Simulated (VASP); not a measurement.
Wanted: the native input for a VASP 6.6.1 run.

```yaml
Task: relaxation of shape and atoms at fixed volume
Functional: LDA
Potentials_or_basis: VASP PAW LDA potentials, release 64 (Th, Te)
Cutoff: 500 eV
k_mesh: 8 × 8 × 4
Occupations: gaussian, width 0.05 eV
Spin: no spin polarisation
Dipole_correction: no
Further_INCAR_settings: ALGO = Normal; EDIFF = 1e-07; IBRION = 2; EDIFFG = -0.01; NSW = 60; ISIF = 4
```

The structure of ThTe lies in POSCAR:

```
ThTe
1.0
    3.8723969644      0.0000000000      0.0000000000
    0.0000000000      3.8723969644      0.0000000000
    0.0000000000      0.0000000000      9.7794774509
Th Te
2 2
Direct
    0.0000000000      0.5000000000      0.0000000000
    0.5000000000      0.0000000000      0.5000000000
    0.0000000000      0.0000000000      0.2500000000
    0.0000000000      0.0000000000      0.7500000000
```

One way to write it, as run:

INCAR

```
  PREC = Accurate
  ENCUT = 500
  EDIFF = 1E-7
  ISMEAR = 0
  SIGMA = 0.05
  LREAL = F
  LASPH = T
  NELM = 200
  ALGO = Normal
  ISIF = 4
  LWAVE = F
  LCHARG = F
  IBRION = 2
  NSW = 60
  EDIFFG = -0.01
  GGA_COMPAT = F
  NELMIN = 4
  LMAXMIX = 6
```

KPOINTS

```
regular mesh
0
Gamma
  8 8 4
```

Potentials or basis: VASP PAW LDA potentials, release 64 (Th, Te).

Command:

```bash
$ cat potpaw_LDA.64/Th/POTCAR potpaw_LDA.64/Te/POTCAR > POTCAR
$ mpirun -np 1 vasp_std > vasp.out
```

It gave:

```json
{
 "Energy gained by relaxing": "0.5 meV/atom",
 "Ionic steps": "3",
 "Pressure after relaxing": "-1.7 GPa",
 "Band gap on the k mesh": "zero (bands 18 and 19 overlap by 1.31 eV)"
}
```

Caveat: spin-orbit coupling is left out, which moves the levels of the heavy elements.

It took 8 min on 1 thread of Intel Xeon 8259CL, on a shared host, peak memory 0.3 GiB.
